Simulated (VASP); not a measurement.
# AlGa3P4 (Amm2) in VASP: a series of runs

Runs on AlGa3P4. Level: r2SCAN. Tasks: single point.

All numbers are computed with VASP 6.6.1; they aren't measurements. Logs are shortened: lines on timing, memory, paths and dates and some standing lists are left out, and cuts for length are marked.

### Step 1. The cell of the first run

Symmetry: Amm2, No. 38, orthorhombic system. Conventional cell: a = 3.862 Å, b = 7.721 Å, c = 10.910 Å, α = 90.00°, β = 90.00°, γ = 90.00°. Al (site symmetry mm2) has 4 P at 2.36 Å within 3.1 Å. Ga (site symmetry m) has 4 P at 2.36 Å within 3.1 Å. Within 3.1 Å of Ga (site symmetry mm2) lie 4 P at 2.36 Å. Within 3.1 Å of P (site symmetry mm2) lie 2 Al at 2.36 Å and 2 Ga at 2.36 Å. Within 3.1 Å of P (site symmetry m) lie 3 Ga at 2.36 Å and 1 Al at 2.36 Å. P (site symmetry mm2) has 4 Ga at 2.36 Å within 3.1 Å.

### Step 2. Single point, r2SCAN

Input file POSCAR:

```
AlGa3P4
1.0
    3.8623011276      0.0000000000      0.0000000000
    0.0000000000      3.8602667611      5.4550963311
    0.0000000000     -3.8602667611      5.4550963311
Al Ga P
1 3 4
Direct
    0.0000000000      0.0002908353      0.0002908353
    0.5000000000      0.0001822130      0.4998444587
    0.5000000000      0.4998444587      0.0001822130
    0.0000000000      0.4998093644      0.4998093644
    0.5000000000      0.1249603748      0.1249603748
    0.0000000000      0.1248942269      0.6250830407
    0.0000000000      0.6250830407      0.1248942269
    0.5000000000      0.6249354864      0.6249354864
```

Input file INCAR.step1:

```
SYSTEM = AlGa3P4
PREC = Accurate
ENCUT = 520
ISMEAR = 0
SIGMA = 0.01
LREAL = .FALSE.
LASPH = .TRUE.
NELM = 80
NBANDS = 41
GGA = PE
ALGO = Normal
EDIFF = 1E-4
LWAVE = .TRUE.
LCHARG = .FALSE.
```

Input file INCAR.step2:

```
SYSTEM = AlGa3P4
PREC = Accurate
ENCUT = 520
EDIFF = 1E-6
ISMEAR = 0
SIGMA = 0.01
LREAL = .FALSE.
LASPH = .TRUE.
NELM = 80
ALGO = Normal
ISIF = 2
LWAVE = .FALSE.
LCHARG = .FALSE.
METAGGA = R2SCAN
LMIXTAU = .TRUE.
NBANDS = 41
ISTART = 1
```

Input file KPOINTS:

```
regular mesh
0
G
  6 4 4
  0 0 0
```

Potentials or basis: VASP PAW PBE potentials, release 64 (Al, Ga_d, P).

The run is started by

```bash
$ cat potpaw_PBE.64/Al/POTCAR potpaw_PBE.64/Ga_d/POTCAR potpaw_PBE.64/P/POTCAR > POTCAR
$ cp INCAR.step1 INCAR
$ mpirun -np 1 vasp_std > vasp.out
$ cp INCAR.step2 INCAR
$ mpirun -np 1 vasp_std > vasp.out
```

OUTCAR:

```text
SYSTEM = AlGa3P4
   PREC = Accurate
   ENCUT = 520
   EDIFF = 1E-6
   ISMEAR = 0
   LREAL = .FALSE.
   LASPH = .TRUE.
   NELM = 80
   ISIF = 2
   METAGGA = R2SCAN
   ISTART = 1

 ion  position               nearest neighbor table
   1  0.000  0.000  0.000-   5 2.36   5 2.36   7 2.36   6 2.36
   2  0.500  0.000  0.500-   5 2.36   6 2.36   6 2.36   8 2.36
   3  0.500  0.500  0.000-   5 2.36   7 2.36   7 2.36   8 2.36
   4  0.000  0.500  0.500-   6 2.36   7 2.36   8 2.36   8 2.36
   5  0.500  0.125  0.125-   1 2.36   1 2.36   3 2.36   2 2.36
   6  0.000  0.125  0.625-   4 2.36   2 2.36   2 2.36   1 2.36
   7  0.000  0.625  0.125-   4 2.36   3 2.36   3 2.36   1 2.36
   8  0.500  0.625  0.625-   2 2.36   3 2.36   4 2.36   4 2.36

  LATTYP: Found a base centered orthorhombic cell.
 ALAT       =     7.7205335222
 B/A-ratio  =     1.4131397307
 C/A-ratio  =     0.5002635008

  Lattice vectors:

 A1 = (   0.0000000000,   3.8602667611,  -5.4550963311)
 A2 = (   0.0000000000,   3.8602667611,   5.4550963311)
 A3 = (   3.8623011276,   0.0000000000,   0.0000000000)

Analysis of symmetry for initial positions (statically):
=====================================================================
 Subroutine PRICEL returns:
 Original cell was already a primitive cell.

 Routine SETGRP: Setting up the symmetry group for a
 base centered orthorhombic supercell.

 Subroutine GETGRP returns: Found  4 space group operations
 (whereof  4 operations were pure point group operations)
 out of a pool of  8 trial point group operations.

The static configuration has the point symmetry C_2v.

Analysis of symmetry for dynamics (positions and initial velocities):
=====================================================================
 Subroutine PRICEL returns:
 Original cell was already a primitive cell.

 Routine SETGRP: Setting up the symmetry group for a
 base centered orthorhombic supercell.

 Subroutine GETGRP returns: Found  4 space group operations
 (whereof  4 operations were pure point group operations)
 out of a pool of  8 trial point group operations.

The dynamic configuration has the point symmetry C_2v.

 Subroutine INISYM returns: Found  4 space group operations
 (whereof  4 operations are pure point group operations),
 and found     1 'primitive' translations

----------------------------------------------------------------------------------------

                                     Primitive cell

  volume of cell :     162.6657

  direct lattice vectors                    reciprocal lattice vectors
     3.862301128  0.000000000  0.000000000     0.258913007  0.000000000  0.000000000
     0.000000000  3.860266761  5.455096331     0.000000000  0.129524727  0.091657410
     0.000000000 -3.860266761  5.455096331     0.000000000 -0.129524727  0.091657410

  length of vectors
     3.862301128  6.682793985  6.682793985     0.258913007  0.158674937  0.158674937

  position of ions in fractional coordinates (direct lattice)
     0.000000000  0.000290835  0.000290835
     0.500000000  0.000182213  0.499844459
     0.500000000  0.499844459  0.000182213
     0.000000000  0.499809364  0.499809364
     0.500000000  0.124960375  0.124960375
     0.000000000  0.124894227  0.625083041
     0.000000000  0.625083041  0.124894227
     0.500000000  0.624935486  0.624935486

  ion indices of the primitive-cell ions
   primitive index   ion index
                 1           1
                 2           2
                 3           3
                 4           4
                 5           5
                 6           6
                 7           7
                 8           8

----------------------------------------------------------------------------------------

 KPOINTS: regular mesh

Automatic generation of k-mesh.
 Grid dimensions read from file:
 generate k-points for:    6    4    4

 Generating k-lattice:

  Cartesian coordinates                     Fractional coordinates (reciprocal lattice)
     0.043152168  0.000000000  0.000000000     0.166666667  0.000000000  0.000000000
     0.000000000  0.032381182  0.022914352     0.000000000  0.250000000  0.000000000
     0.000000000 -0.032381182  0.022914352     0.000000000  0.000000000  0.250000000

  Length of vectors
     0.043152168  0.039668734  0.039668734

  Shift w.r.t. Gamma in fractional coordinates (k-lattice)
     0.000000000  0.000000000  0.000000000

 Subroutine IBZKPT returns following result:
 ===========================================

 Found     28 irreducible k-points:

 Following reciprocal coordinates:
            Coordinates               Weight
  0.000000  0.000000  0.000000      1.000000
  0.166667  0.000000  0.000000      2.000000
  0.333333  0.000000  0.000000      2.000000
  0.500000  0.000000  0.000000      1.000000
  0.000000  0.250000  0.000000      4.000000
  0.166667  0.250000  0.000000      8.000000
[... 16 lines left out ...]
  0.333333 -0.250000  0.250000      4.000000
  0.500000 -0.250000  0.250000      2.000000
 [... further k-points ...]
   k-points           NKPTS =     28   k-points in BZ     NKDIM =     28   number of bands    NBANDS=     41
   number of dos      NEDOS =    301   number of ions     NIONS =      8
   total plane-waves  NPLWV =  75000
   dimension x,y,z NGX =    30 NGY =   50 NGZ =   50
   dimension x,y,z NGXF=    60 NGYF=  100 NGZF=  100
   ions per type =               1   3   4
   NGX,Y,Z   is equivalent  to a cutoff of  12.91, 12.44, 12.44 a.u.
   NGXF,Y,Z  is equivalent  to a cutoff of  25.83, 24.88, 24.88 a.u.
 SYSTEM =  AlGa3P4
   PREC   = accura    normal or accurate (medium, high low for compatibility)
   ISTART =      1    job   : 0-new  1-cont  2-samecut
   ICHARG =      0    charge: 1-file 2-atom 10-const
   ISPIN  =      1    spin polarized calculation?
   LNONCOLLINEAR =      F non collinear calculations
   LSORBIT =      F    spin-orbit coupling
   LASPH  =      T    aspherical Exc in radial PAW
   ENCUT  =  520.0 eV  38.22 Ry    6.18 a.u.   7.18 12.43 12.43*2*pi/ulx,y,z
   NELM   =     80;   NELMIN=  2; NELMDL=  0     # of ELM steps
   EDIFF  = 0.1E-05   stopping-criterion for ELM
   LREAL  =      F    real-space projection
   EDIFFG = 0.1E-04   stopping-criterion for IOM
   NSW    =      0    number of steps for IOM
   IBRION =     -1    ionic relax: 0-MD 1-quasi-New 2-CG
   NFREE  =      0    steps in history (QN), initial steepest desc. (CG)
   ISIF   =      2    stress and relaxation
   ISYM   =      2    0-nonsym 1-usesym 2-fastsym
   POTIM  = 0.5000    time-step for ionic-motion
   TEBEG  =    0.0;   TEEND  =   0.0 temperature during run
   PSTRESS=    0.0 pullay stress
   NELECT =      62.0000    total number of electrons
   NUPDOWN=      -1.0000    fix difference up-down
   EMIN   =  10.00;   EMAX   =-10.00  energy-range for DOS
   EFERMI =   0.00;   METHOD = LEGACY
   ISMEAR =     0;   SIGMA  =   0.01  broadening in eV -4-tet -1-fermi 0-gaus
   EFERMI_NEDOS =   21; number of points for ismear=-14 and -15
   IALGO  =     38    algorithm
   IMIX   =      4    mixing-type and parameters
     AMIX     =   0.40;   BMIX     =  1.00
     AMIX_MAG =   1.60;   BMIX_MAG =  1.00
  volume/ion in A,a.u.               =      20.33       137.22
  Fermi-wavevector in a.u.,A,eV,Ry     =   1.186971  2.243050 19.169250  1.408900
  Thomas-Fermi vector in A             =   2.323132
   LORBIT       =      0    0 simple, 1 ext, 2 COOP (PROOUT), +10 PAW based schemes
   METAGGA = R2SCAN    functional components
   LHFCALC =     F    Hartree Fock is set to
   AEXX    =    0.0000 exact exchange contribution
   IVDW    =     0    specifies the selected vdW correction
   LEPSILON=     F    determine dielectric tensor
   LRPA    =     F    only Hartree local field effects (RPA)
 non-spin polarized calculation
 Gauss-broadening in eV      SIGMA  =   0.01
  energy-cutoff  :      520.00
  volume of cell :      162.67
 maximum number of plane-waves:      4420
 NGX is ok and might be reduce to    30
   NGX = 15   NGY = 25   NGZ = 25

 number of electron      62.0000022 magnetization

 Free energy of the ion-electron system (eV)
  ---------------------------------------------------
  ext. energy  EPLUGINS =         0.00000000
  ---------------------------------------------------
  free energy    TOTEN  =       -81.57612094 eV

  energy without entropy =      -81.57612094  energy(sigma->0) =      -81.57612094

 E-fermi :   4.5236     XC(G=0): -10.3032

 val. band max:        4.4166216408   @ k =   0.0000   0.0000   0.0000
 cond. band min:       6.2930143823   @ k =   0.5000   0.5000   0.5000
 fundamental gap:      1.8763927415
 Fermi energy:         4.5236357407

 k-point     1 :       0.0000    0.0000    0.0000
  band No.  band energies     occupation
      1     -10.5621      2.00000
      2     -10.5134      2.00000
      3     -10.5063      2.00000
      4     -10.4442      2.00000
      5     -10.4394      2.00000
      6     -10.4368      2.00000
[... 33 lines left out ...]
     40       9.3844      0.00000
     41       9.4342      0.00000

 k-point     2 :       0.1667    0.0000    0.0000
  band No.  band energies     occupation
      1     -10.5570      2.00000
      2     -10.5110      2.00000
      3     -10.5093      2.00000
      4     -10.4567      2.00000
      5     -10.4353      2.00000
      6     -10.4293      2.00000
[... 33 lines left out ...]
     40       9.2035      0.00000
     41       9.8136      0.00000

 k-point     3 :       0.3333    0.0000    0.0000
  band No.  band energies     occupation
      1     -10.5516      2.00000
      2     -10.5206      2.00000
      3     -10.5113      2.00000
      4     -10.4744      2.00000
      5     -10.4286      2.00000
      6     -10.4184      2.00000
[... 875 lines left out ...]
      2     -10.5297      2.00000
      3     -10.5089      2.00000
      4     -10.4744      2.00000
      5     -10.4179      2.00000
      6     -10.4150      2.00000
[... 33 lines left out ...]
     40      10.9284      0.00000
     41      11.0519      0.00000

 k-point    24 :       0.5000   -0.2500    0.2500
  band No.  band energies     occupation
      1     -10.5544      2.00000
      2     -10.5392      2.00000
      3     -10.5132      2.00000
      4     -10.4763      2.00000
      5     -10.4129      2.00000
      6     -10.4099      2.00000
[... 33 lines left out ...]
     40      11.4254      0.00000
     41      11.5014      0.00000

 [... further k-points ...]
[... 5 lines left out ...]
  --------------------------------------------------------------------------------------
  -------------------------------------------------------------------------------------
  Total       -0.0866450     -0.1352641     -0.1350379      0.0000000      0.0000000      0.0000000
  in kB       -0.8534109     -1.3322854     -1.3300579      0.0000000      0.0000000      0.0000000
  external PRESSURE =      -1.1719180 kB  Pullay stress =       0.0000000 kB

 VOLUME and BASIS-vectors are now :
 -----------------------------------------------------------------------------
  energy-cutoff  :      520.00
  volume of cell :      162.67
      direct lattice vectors                 reciprocal lattice vectors
     3.862301128  0.000000000  0.000000000     0.258913007  0.000000000  0.000000000
     0.000000000  3.860266761  5.455096331     0.000000000  0.129524727  0.091657410
     0.000000000 -3.860266761  5.455096331     0.000000000 -0.129524727  0.091657410

 POSITION                                       TOTAL-FORCE (eV/Angst)
 -----------------------------------------------------------------------------------
      0.00000      0.00000      0.00317         0.000000     -0.000000     -0.002198
      1.93115     -1.92883      2.72769         0.000000     -0.002668     -0.001287
      1.93115      1.92883      2.72769         0.000000      0.002668     -0.001287
      0.00000      0.00000      5.45302         0.000000     -0.000000      0.001126
      1.93115      0.00000      1.36334         0.000000     -0.000000     -0.025050
      0.00000     -1.93086      4.09120         0.000000     -0.018515      0.014492
      0.00000      1.93086      4.09120         0.000000      0.018515      0.014492
      1.93115      0.00000      6.81817         0.000000     -0.000000     -0.000287
 -----------------------------------------------------------------------------------
    total drift:                                0.000000     -0.000001     -0.019024

  FREE ENERGIE OF THE ION-ELECTRON SYSTEM (eV)
  ---------------------------------------------------
  free  energy   TOTEN  =       -81.5761209356 eV

  energy  without entropy=      -81.5761209356  energy(sigma->0) =      -81.57612094
```

Wall time 5.5 min (1 thread of Intel Xeon 6975P-C (Granite Rapids), shared host); peak memory 0.37 GiB.

Results:

- Free energy: -81.5761 eV
- Pressure: -0.1 GPa
- Largest force: 0.025 eV/Å
- Band gap on the k mesh: 1.88 eV, indirect (least direct gap 1.92 eV)

Forces on the atoms (eV/Å):
```
Al   0.000  0.000 -0.002
Ga   0.000 -0.003 -0.001
Ga   0.000  0.003 -0.001
Ga   0.000  0.000  0.001
P    0.000  0.000 -0.025
P    0.000 -0.019  0.014
P    0.000  0.019  0.014
P    0.000  0.000  0.000
```

Levels at points of the mesh, in eV from the valence-band top:
| k point | band 27 | band 28 | band 29 | band 30 | band 31 | band 32 | band 33 | band 34 | band 35 | band 36 |
| --- | --- | --- | --- | --- | --- | --- | --- | --- | --- | --- |
| (0.00, 0.00, 0.00) | -1.05 | -1.04 | -0.01 | 0.00 | 0.00 | 1.92 | 2.08 | 2.09 | 2.30 | 3.26 |
| (0.50, 0.00, 0.00) | -3.36 | -3.34 | -3.31 | -1.17 | -1.15 | 3.64 | 3.68 | 4.93 | 4.93 | 5.43 |
| (0.00, 0.50, 0.00) | -1.96 | -0.71 | -0.71 | -0.55 | -0.55 | 2.66 | 2.67 | 2.86 | 3.21 | 5.16 |
| (0.50, 0.50, 0.00) | -3.03 | -2.04 | -1.99 | -1.95 | -1.93 | 2.58 | 2.86 | 2.89 | 3.13 | 5.30 |
| (0.00, 0.50, 0.50) | -1.71 | -1.57 | -1.57 | -1.16 | -1.15 | 2.53 | 2.70 | 3.63 | 3.75 | 4.22 |
| (0.50, 0.50, 0.50) | -2.62 | -1.10 | -1.09 | -1.05 | -1.04 | 1.88 | 1.92 | 2.01 | 2.12 | 2.15 |

Caveat: the PAW data sets were made with another functional, which shifts forces and pressure a little. r2SCAN opens gaps a little over a GGA but as a rule still falls short of measured ones.

### Step 3. Single point, r2SCAN (volume changed by +3%)

POSCAR: that of step 2 with these lines changed.

```diff
@@ -2,5 +2,5 @@
 1.0
-    3.8623011276      0.0000000000      0.0000000000
-    0.0000000000      3.8602667611      5.4550963311
-    0.0000000000     -3.8602667611      5.4550963311
+    3.9005442199      0.0000000000      0.0000000000
+    0.0000000000      3.8984897099      5.5091106987
+    0.0000000000     -3.8984897099      5.5091106987
 Al Ga P
```

Input file INCAR.step1:

```
SYSTEM = AlGa3P4
PREC = Accurate
ENCUT = 520
ISMEAR = 0
SIGMA = 0.01
LREAL = .False.
LASPH = .True.
NELM = 100
NBANDS = 41
GGA = PE
ALGO = Normal
EDIFF = 1E-4
LWAVE = .True.
LCHARG = .False.
```

Input file INCAR.step2:

```
SYSTEM = AlGa3P4
PREC = Accurate
ENCUT = 520
EDIFF = 1E-6
ISMEAR = 0
SIGMA = 0.01
LREAL = .False.
LASPH = .True.
NELM = 100
ALGO = Normal
ISIF = 2
LWAVE = .False.
LCHARG = .False.
METAGGA = R2SCAN
LMIXTAU = .True.
NBANDS = 41
ISTART = 1
```

Input file KPOINTS:

```
Automatic mesh
0
Gamma
  6 4 4
  0 0 0
```

Potentials or basis: VASP PAW PBE potentials, release 64 (Al, Ga_d, P).

The run is started by

```bash
$ cat potpaw_PBE.64/Al/POTCAR potpaw_PBE.64/Ga_d/POTCAR potpaw_PBE.64/P/POTCAR > POTCAR
$ cp INCAR.step1 INCAR
$ mpirun -np 1 vasp_std > vasp.out
$ cp INCAR.step2 INCAR
$ mpirun -np 1 vasp_std > vasp.out
```

It took 6.1 min on 1 thread of Intel Xeon 6975P-C (Granite Rapids), shared host; peak memory 0.37 GiB.

The run converged. Its results:

- Free energy: -81.5344 eV
- Pressure: -2.6 GPa
- Largest force: 0.035 eV/Å
- Band gap on the k mesh: 1.89 eV, indirect (least direct gap 1.97 eV)

Forces in eV/Å, atoms in the order of the input:
```
Al   0.000  0.000 -0.001
Ga   0.000  0.003  0.000
Ga   0.000 -0.003  0.000
Ga   0.000  0.000 -0.003
P    0.000  0.000 -0.035
P    0.000 -0.025  0.020
P    0.000  0.025  0.020
P    0.000  0.000  0.000
```

Levels at points of the mesh, in eV from the valence-band top:
| k point | band 29 | band 30 | band 31 | band 32 | band 33 | band 34 |
| --- | --- | --- | --- | --- | --- | --- |
| (0.00, 0.00, 0.00) | -0.01 | 0.00 | 0.00 | 1.97 | 1.98 | 2.08 |
| (0.50, 0.00, 0.00) | -3.19 | -1.12 | -1.10 | 3.57 | 3.63 | 4.92 |
| (0.00, 0.50, 0.00) | -0.68 | -0.53 | -0.53 | 2.54 | 2.63 | 2.86 |
| (0.50, 0.50, 0.00) | -1.91 | -1.88 | -1.86 | 2.60 | 2.86 | 2.88 |
| (0.00, 0.50, 0.50) | -1.51 | -1.12 | -1.11 | 2.55 | 2.72 | 3.57 |
| (0.50, 0.50, 0.50) | -1.05 | -1.01 | -1.01 | 1.89 | 1.98 | 2.04 |

Caveat: the PAW data sets were made with another functional, which shifts forces and pressure a little. A k mesh can miss the band edges.

[end of part 1 of 2]
